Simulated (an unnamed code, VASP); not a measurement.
**One calculation of Si12F, two programs**

File INCAR:

```
SYSTEM = Si12F
PREC = Accurate
ENCUT = 520
EDIFF = 1E-6
ISMEAR = 0
SIGMA = 0.05
LREAL = .False.
LASPH = .True.
NELM = 200
ALGO = Normal
ISIF = 2
LWAVE = .False.
LCHARG = .True.
ISPIN = 2
MAGMOM = 0 0 0 0 0 0 0 0 0 0 0 0 1
LORBIT = 11
LDIPOL = .True.
IDIPOL = 3
DIPOL = 0.5 0.5 0.298
GGA = PE
IVDW = 12
LELF = .True.
LVHAR = .True.
LVACPOTAV = .True.
NBANDS = 44
GGA_COMPAT = .False.
NELMDL = -8
```

The input KPOINTS:

```
Automatic mesh
0
Gamma
  4 5 1
  0 0 0
```

Contents of POSCAR:

```
Si12F
1.0
    7.6671881066      0.0000000000      0.0000000000
    0.0000000000      5.4215207028      0.0000000000
    0.0000000000      0.0000000000     20.6877892746
Si F
12 1
Direct
    0.2500000000      0.0000000000      0.1933507707
    0.7500000000      0.0000000000      0.1933507707
    0.0000000000      0.2500000000      0.1933507707
    0.5000000000      0.2500000000      0.1933507707
    0.0000000000      0.5038916242      0.2835650177
    0.5000000000      0.5038916242      0.2835650177
    0.2500000000      0.7461083758      0.2835650177
    0.7500000000      0.7461083758      0.2835650177
    0.2500000000      0.0085912032      0.3716099953
    0.7500000000      0.0085912032      0.3716099953
    0.0000000000      0.2414087968      0.3716099953
    0.5000000000      0.2414087968      0.3716099953
    0.2500000000      0.6752578699      0.4779529192
```

Input for the unnamed code:

```yaml
crystal:
  lattice:
    - [7.6671881066, 0.0, 0.0]
    - [0.0, 5.4215207028, 0.0]
    - [0.0, 0.0, 20.6877892746]
  atoms:
    - { symbol: Si, position: [0.25, 0.0, 0.1933507707] }
    - { symbol: Si, position: [0.75, 0.0, 0.1933507707] }
    - { symbol: Si, position: [0.0, 0.25, 0.1933507707] }
    - { symbol: Si, position: [0.5, 0.25, 0.1933507707] }
    - { symbol: Si, position: [0.0, 0.5038916242, 0.2835650177] }
    - { symbol: Si, position: [0.5, 0.5038916242, 0.2835650177] }
    - { symbol: Si, position: [0.25, 0.7461083758, 0.2835650177] }
    - { symbol: Si, position: [0.75, 0.7461083758, 0.2835650177] }
    - { symbol: Si, position: [0.25, 0.0085912032, 0.3716099953] }
    - { symbol: Si, position: [0.75, 0.0085912032, 0.3716099953] }
    - { symbol: Si, position: [0.0, 0.2414087968, 0.3716099953] }
    - { symbol: Si, position: [0.5, 0.2414087968, 0.3716099953] }
    - { symbol: F, position: [0.25, 0.6752578699, 0.4779529192], spin: 1.0 }
basis:
  ecutwfc: 420
kpoints:
  mp_grid: { grid: [4, 5, 1] }
hamiltonian:
  xc: pbe
  dispersion: d3bj
scf:
  occupations: { method: gaussian, width: 0.05 }
output:
  forces: true
  eigenvalues: true
  populations: true
magnetization:
  spin_polarized: true
efield:
  axis: 3
  dipole_correction: true
  ramp_width: 0.04
```

Alike in both runs: task single point; functional PBE; dispersion D3(BJ); k mesh 4 × 5 × 1; occupations gaussian, width 0.05 eV; collinear spin.

```csv
,VASP,unnamed code
version,VASP 6.6.1,unnamed code
potentials or method,"VASP PAW PBE potentials, release 64 (Si, F)","scalar-relativistic, plane waves, PAW"
plane-wave cutoff (eV),520,420
valence electrons in the cell,55,55
```

VASP gave:

- gap on the k mesh at the Fermi level (eV): none
- rms of the force components (eV/Å): 0.429
- net moment per atom (μB): 0.01
- size of the moment on the site where the two differ most (μB): 0.01
- work function, face that differs most (eV): 7.24

Q: What did the unnamed code give for the same quantities?

A: gap on the k mesh at the Fermi level (eV): none; rms of the force components (eV/Å): 0.430; net moment per atom (μB): 0.03; size of the moment on the site where the two differ most (μB): 0.05; work function, face that differs most (eV): 7.23.

Site moments also hang on the region over which each program counts them. Atom by atom the forces differ by 0.005 eV/Å (rms over components). A gap of «none» marks a metal or a gap that the smearing closes.

Run times:

|  | unnamed code | VASP |
| --- | --- | --- |
| wall time | 33 s | not given |
| run on | 2 threads | 1 core |
| processor | AMD EPYC 9R45 (Zen 5) | Intel Xeon 8259CL |
| launch command | `dft run input.yaml --threads 2 --pin off --max-ram 6144MiB --backend cpu --events-out ev --progress --plain --runs-dir out` | `mpirun -np 1 vasp_std > vasp.out` |

Each time is that of a single run on a shared host, so it is rough. A run may also have computed things that aren't shown. The unnamed code was a development build.
